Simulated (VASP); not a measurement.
# SnSe2 (P-3m1) in VASP: single point with PBE

Aim: the single point of SnSe2 with PBE.

All numbers are computed with VASP 6.6.1; they aren't measurements. Logs are shortened: lines on timing, memory, paths and dates and some standing lists are left out, and cuts for length are marked.

### Step 1. The cell of the first run

It takes space group P-3m1 (No. 164, trigonal). Conventional cell: a = 3.811 Å, b = 3.811 Å, c = 6.136 Å, α = 90.00°, β = 90.00°, γ = 120.00°. Within 3.5 Å of Sn (site symmetry -3m) lie 6 Se at 2.68 Å. Se (site symmetry 3m) has 3 Sn at 2.68 Å within 3.5 Å.

### Step 2. Single point, PBE

Contents of INCAR:

```
SYSTEM = SnSe2
PREC     = Accurate       ! precision mode
ENCUT    = 500            ! plane-wave cutoff, eV
EDIFF    = 1E-6           ! SCF threshold, eV
ISMEAR   = 0              ! smearing method
SIGMA    = 0.05           ! smearing width, eV
LREAL    = .FALSE.        ! projectors in reciprocal space
LASPH    = .TRUE.         ! aspherical terms in the spheres
NELM     = 120            ! most SCF steps
ALGO     = Normal         ! electronic algorithm
ISIF     = 2              ! what is computed and relaxed
LWAVE    = .FALSE.        ! write WAVECAR
LCHARG   = .TRUE.         ! write CHGCAR
GGA      = PE             ! functional
LELF     = .TRUE.         ! ELF
LVHAR    = .TRUE.       
NBANDS   = 20             ! bands
GGA_COMPAT= .FALSE.
```

Contents of KPOINTS:

```
regular mesh
0
G
  6 6 2
  0 0 0
```

Contents of POSCAR:

```
SnSe2
1.0
    3.8110000000      0.0000000000      0.0000000000
   -1.9055000000      3.3004200000      0.0000000000
    0.0000000000      0.0000000000      6.1360000000
Sn Se
1 2
Direct
    0.0000000000      0.0000000000      0.0000000000
    0.3333333333      0.6666666667      0.2490000000
    0.6666666667      0.3333333333      0.7510000000
```

Potentials or basis: VASP PAW PBE potentials, release 64 (Sn_d, Se).

Started as:

```
$ cat potpaw_PBE.64/Sn_d/POTCAR potpaw_PBE.64/Se/POTCAR > POTCAR
$ mpirun -np 1 vasp_std > vasp.out
```

OUTCAR:

```text
SYSTEM = SnSe2
   PREC = Accurate
   ENCUT = 500
   EDIFF = 1E-6
   ISMEAR = 0
   LREAL = .FALSE.
   LASPH = .TRUE.
   NELM = 120
   ISIF = 2
   GGA = PE

 ion  position               nearest neighbor table
   1  0.000  0.000  0.000-   2 2.68   3 2.68   3 2.68   2 2.68   3 2.68   2 2.68
   2  0.333  0.667  0.249-   1 2.68   1 2.68   1 2.68
   3  0.667  0.333  0.751-   1 2.68   1 2.68   1 2.68

  LATTYP: Found a hexagonal cell.
 ALAT       =     3.8110000000
 C/A-ratio  =     1.6100760955

  Lattice vectors:

 A1 = (   3.8110000000,   0.0000000000,   0.0000000000)
 A2 = (  -1.9055000000,   3.3004200000,   0.0000000000)
 A3 = (   0.0000000000,   0.0000000000,   6.1360000000)

Analysis of symmetry for initial positions (statically):
=====================================================================
 Subroutine PRICEL returns:
 Original cell was already a primitive cell.

 Routine SETGRP: Setting up the symmetry group for a
 hexagonal supercell.

 Subroutine GETGRP returns: Found 12 space group operations
 (whereof 12 operations were pure point group operations)
 out of a pool of 24 trial point group operations.

The static configuration has the point symmetry D_3d.

Analysis of symmetry for dynamics (positions and initial velocities):
=====================================================================
 Subroutine PRICEL returns:
 Original cell was already a primitive cell.

 Routine SETGRP: Setting up the symmetry group for a
 hexagonal supercell.

 Subroutine GETGRP returns: Found 12 space group operations
 (whereof 12 operations were pure point group operations)
 out of a pool of 24 trial point group operations.

The dynamic configuration has the point symmetry D_3d.

 Subroutine INISYM returns: Found 12 space group operations
 (whereof 12 operations are pure point group operations),
 and found     1 'primitive' translations

----------------------------------------------------------------------------------------

                                     Primitive cell

  volume of cell :      77.1780

  direct lattice vectors                    reciprocal lattice vectors
     3.811000000  0.000000000  0.000000000     0.262398321  0.151495870  0.000000000
    -1.905500000  3.300420000  0.000000000     0.000000000  0.302991740  0.000000000
     0.000000000  0.000000000  6.136000000     0.000000000  0.000000000  0.162972621

  length of vectors
[... 71 lines left out ...]
   ENCUT  =  500.0 eV  36.75 Ry    6.06 a.u.   6.95  6.95 11.19*2*pi/ulx,y,z
   NELM   =    120;   NELMIN=  2; NELMDL= -5     # of ELM steps
   EDIFF  = 0.1E-05   stopping-criterion for ELM
   LREAL  =      F    real-space projection
   EDIFFG = 0.1E-04   stopping-criterion for IOM
   NSW    =      0    number of steps for IOM
   IBRION =     -1    ionic relax: 0-MD 1-quasi-New 2-CG
   NFREE  =      0    steps in history (QN), initial steepest desc. (CG)
   ISIF   =      2    stress and relaxation
   ISYM   =      2    0-nonsym 1-usesym 2-fastsym
   POTIM  = 0.5000    time-step for ionic-motion
   TEBEG  =    0.0;   TEEND  =   0.0 temperature during run
   PSTRESS=    0.0 pullay stress
   NELECT =      26.0000    total number of electrons
   NUPDOWN=      -1.0000    fix difference up-down
   EMIN   =  10.00;   EMAX   =-10.00  energy-range for DOS
   EFERMI =   0.00;   METHOD = LEGACY
   ISMEAR =     0;   SIGMA  =   0.05  broadening in eV -4-tet -1-fermi 0-gaus
   EFERMI_NEDOS =   21; number of points for ismear=-14 and -15
   IALGO  =     38    algorithm
   IMIX   =      4    mixing-type and parameters
     AMIX     =   0.40;   BMIX     =  1.00
     AMIX_MAG =   1.60;   BMIX_MAG =  1.00
  volume/ion in A,a.u.               =      25.73       173.61
  Fermi-wavevector in a.u.,A,eV,Ry     =   1.139116  2.152618 17.654732  1.297586
  Thomas-Fermi vector in A             =   2.275820
   LORBIT       =      0    0 simple, 1 ext, 2 COOP (PROOUT), +10 PAW based schemes
   GGA     = PE    functional components
   LHFCALC =     F    Hartree Fock is set to
   AEXX    =    0.0000 exact exchange contribution
   IVDW    =     0    specifies the selected vdW correction
   LEPSILON=     F    determine dielectric tensor
   LRPA    =     F    only Hartree local field effects (RPA)
 non-spin polarized calculation
 Gauss-broadening in eV      SIGMA  =   0.05
  energy-cutoff  :      500.00
  volume of cell :       77.18
 maximum number of plane-waves:      1968
 NGX is ok and might be reduce to    28

 number of electron      26.0000006 magnetization

 Free energy of the ion-electron system (eV)
  ---------------------------------------------------
  ext. energy  EPLUGINS =         0.00000000
  ---------------------------------------------------
  free energy    TOTEN  =       -11.74510555 eV

  energy without entropy =      -11.74510555  energy(sigma->0) =      -11.74510555

 E-fermi :   4.4230     XC(G=0):  -9.4543

 val. band max:        4.1681300237   @ k =   0.0000   0.0000   0.0000
 cond. band min:       5.0426772956   @ k =   0.5000  -0.0000   0.5000
 fundamental gap:      0.8745472719
 Fermi energy:         4.4229679619

 k-point     1 :       0.0000    0.0000    0.0000
  band No.  band energies     occupation
      1     -17.0953      2.00000
      2     -17.0953      2.00000
      3     -17.0577      2.00000
      4     -17.0418      2.00000
      5     -17.0418      2.00000
      6      -9.8284      2.00000
[... 311 lines left out ...]
     19      13.1671      0.00000
     20      13.2459      0.00000

------------------------ aborting loop because EDIFF is reached ----------------------------------------

  FORCE on cell =-STRESS in cart. coord.  units (eV):
  Direction    XX          YY          ZZ          XY          YZ          ZX
  --------------------------------------------------------------------------------------
  -------------------------------------------------------------------------------------
  Total        2.5160791      2.5160748      3.0961464      0.0000000     -0.0000000      0.0000000
  in kB       52.2325652     52.2324762     64.2744773      0.0000000     -0.0000000      0.0000000
  external PRESSURE =      56.2465062 kB  Pullay stress =       0.0000000 kB

 VOLUME and BASIS-vectors are now :
 -----------------------------------------------------------------------------
  energy-cutoff  :      500.00
  volume of cell :       77.18
      direct lattice vectors                 reciprocal lattice vectors
     3.811000000  0.000000000  0.000000000     0.262398321  0.151495870  0.000000000
    -1.905500000  3.300420000  0.000000000     0.000000000  0.302991740  0.000000000
     0.000000000  0.000000000  6.136000000     0.000000000  0.000000000  0.162972621

 POSITION                                       TOTAL-FORCE (eV/Angst)
 -----------------------------------------------------------------------------------
      0.00000      0.00000      0.00000         0.000000      0.000000      0.000000
     -0.00000      2.20028      1.52786        -0.000000     -0.000000      0.801548
      1.90550      1.10014      4.60814        -0.000000      0.000000     -0.801548
 -----------------------------------------------------------------------------------
    total drift:                                0.000000      0.000000      0.000000

  FREE ENERGIE OF THE ION-ELECTRON SYSTEM (eV)
  ---------------------------------------------------
  free  energy   TOTEN  =       -11.7451055492 eV

  energy  without entropy=      -11.7451055492  energy(sigma->0) =      -11.74510555
```

It took 20 s on 1 thread of AMD EPYC 7R13, shared host; peak memory 0.19 GiB.

Results:

```yaml
Free_energy: -11.7451 eV
Pressure: 5.6 GPa
Largest_force: 0.802 eV/Å
Band_gap_on_the_k_mesh: 0.87 eV (least direct gap 1.09 eV)
```

Forces on the atoms (eV/Å):
```
Sn   0.000  0.000  0.000
Se   0.000  0.000  0.802
Se   0.000  0.000 -0.802
```

Stress tensor (GPa, compression positive):
```
5.22 0.00 0.00
0.00 5.22 0.00
0.00 0.00 6.43
```

Caveat: the k points lie up to 0.51 Å⁻¹ apart; spin-orbit coupling is left out, which moves the levels of the heavy elements; this functional lacks dispersion, which binds layers or chains, so the pressure and a relaxed spacing across them are unreliable.
